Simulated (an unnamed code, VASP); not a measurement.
**AlGaAs2: VASP beside the unnamed code**

```
Al Ga As
1.0
     2.16053    1.24738    5.64107
    -2.16053    1.24738    5.64107
     0.00000   -2.49477    5.64107
Al Ga As
1 1 2
Direct
  0.99976 0.99976 0.99976
  0.50013 0.50013 0.50013
  0.12484 0.12484 0.12484
  0.62527 0.62527 0.62527
```

Alike in both runs: task single point; functional PBEsol; k mesh 12 × 12 × 12; occupations gaussian, width 0.05 eV; no spin polarisation.

|  | VASP | unnamed code |
| --- | --- | --- |
| version | VASP 6.6.1 | unnamed code |
| potentials or method | VASP PAW PBE potentials, release 64 (Al, Ga_d, As), cutoff 500 eV | scalar-relativistic, plane waves, PAW |
| valence electrons in the cell | 26 | 46 |

The unnamed code gave:

| Quantity | Value |
| --- | --- |
| gap on the k mesh at the Fermi level (eV) | 0.10 |
| least direct gap on the mesh (eV) | 0.11 |
| pressure (GPa) | 6.4 |
| traceless stress, the component that is largest in VASP (GPa) | 29.97 |
| rms of the force components (eV/Å) | 2.342 |

Which values does VASP return?

gap on the k mesh at the Fermi level (eV): 0.10; least direct gap on the mesh (eV): 0.10; pressure (GPa): 6.7; traceless stress, the component that is largest in VASP (GPa): 30.22; rms of the force components (eV/Å): 2.369.

VASP's potentials were made for PBE, not for PBEsol. Atom by atom the forces differ by 0.031 eV/Å (rms over components). VASP's potentials hold 26 valence electrons a cell and the unnamed code's 46, so a difference there can come from the potentials and not from the codes.

Run times:

- unnamed code: 43 s of wall time on 1 thread of an Arm Neoverse V1, started by `dft run input.yaml --threads 1 --pin off --max-ram 2560MiB --backend cpu --events-out ev --progress --plain --runs-dir out`.

Each run was timed once on a shared host, so it is rough. A time includes anything else that the run computed. The unnamed code was a development build. These times show the scale of the cost.
